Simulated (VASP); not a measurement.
Runs of VASP 6.6.1 on Sr. The structure is that of space group Im-3m (No. 229), or close to it. The cells are those of the table. This isn't the form of Sr at room conditions, which is fcc.

```csv
level,potentials or basis,cell,smearing,gap on the mesh (eV),pressure (GPa)
r2SCAN,"VASP PAW PBE potentials, release 64 (Sr_sv)","a = 4.293 Å, angles 109.5°, 1 atom",tetrahedron,none,(a)
PBE,"VASP PAW PBE potentials, release 64 (Sr_sv)","a = 4.374 Å, angles 109.5°, 1 atom",gaussian 0.1 eV,none,-1.5
LDA,"VASP PAW LDA potentials, release 64 (Sr_sv)","a = 4.127 Å, angles 109.5°, 1 atom",gaussian 0.1 eV,none,-1.4
r2SCAN,"VASP PAW PBE potentials, release 64 (Sr_sv)","a = 4.293 Å, angles 109.5°, 1 atom",gaussian 0.1 eV,none,-0.8
```

Alike in all rows: task single point; no spin polarisation; k mesh 12 × 12 × 12; cutoff (eV) 520.

Problem. Estimate the missing entries.

Solution. (a) -0.9.

Caveats: the PAW data sets were made with another functional, which shifts forces and pressure a little (at least some runs); tetrahedron occupations give inexact forces and stress in metals (at least some runs).

A k mesh can miss the band edges, and the runs leave out spin-orbit coupling on Sr.

A gap of «none» marks levels without a gap at the run's occupations.

Wall time of the runs: LDA single point, 13 s; PBE single point, 29 s; r2SCAN single point (2 runs), 61 to 67 s each. They ran on one MPI rank of Intel Xeon Platinum 8488C (Sapphire Rapids). Launch command: `mpirun -np 1 vasp_std > vasp.out`. The times give a sense of scale, and aren't a controlled comparison. The hosts were shared with other jobs.
